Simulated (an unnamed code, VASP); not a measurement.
# InSe: VASP beside the unnamed code

```
CELL_PARAMETERS angstrom
4.03585 0.00000 0.00000
-2.01792 3.49515 0.00000
0.00000 0.00000 34.52000
ATOMIC_POSITIONS crystal
Se 0.66667 0.33333 0.20332
Se 0.66667 0.33333 0.35751
In 0.33333 0.66667 0.23991
In 0.33333 0.66667 0.32092
```

Alike in both runs: functional r2SCAN; k mesh 12 × 12 × 1; occupations gaussian, width 0.03 eV; no spin polarisation.

The unnamed code relaxed the structure, and its values are those at the end. VASP's run is a single point on that final structure, the one shown.

|  | VASP | unnamed code |
| --- | --- | --- |
| version | VASP 6.6.1 | unnamed code |
| potentials or method | VASP PAW PBE potentials, release 64 (Se, In_d) | scalar-relativistic, plane waves, PAW |
| plane-wave cutoff (eV) | 440 | 500 |
| valence electrons in the cell | 38 | 58 |

VASP gave:

```
gap on the k mesh at the Fermi level (eV) : 1.94
least direct gap on the mesh (eV)         : 2.00
rms of the force components (eV/Å)        : 0.007
```

Estimate the unnamed code's values.

gap on the k mesh at the Fermi level (eV): 1.95; least direct gap on the mesh (eV): 2.01; rms of the force components (eV/Å): 0.000.

VASP's potentials were made for PBE, not for r2SCAN. VASP's potentials hold 38 valence electrons a cell and the unnamed code's 58, so a difference there can come from the potentials and not from the codes. The unnamed code's warnings: slab cell height set, structure snapped to symmetry, xc potential rough in thin density.

Run times:

|  | VASP | unnamed code |
| --- | --- | --- |
| wall time | not given | 286 s |
| run on | 1 core | 2 threads |
| processor | virtual AMD Turin | Arm Neoverse V2 |
| launch command | `mpirun -np 1 vasp_std > vasp.out` | `dft run input.yaml --threads 2 --pin off --max-ram 5120MiB --backend cpu --events-out ev --progress --plain --runs-dir out` |

Each run was timed once on a host shared with other jobs, which can slow it. The unnamed code's time covers its whole relaxation, of 6 steps. The unnamed code was a development build. These times show the scale of the cost.
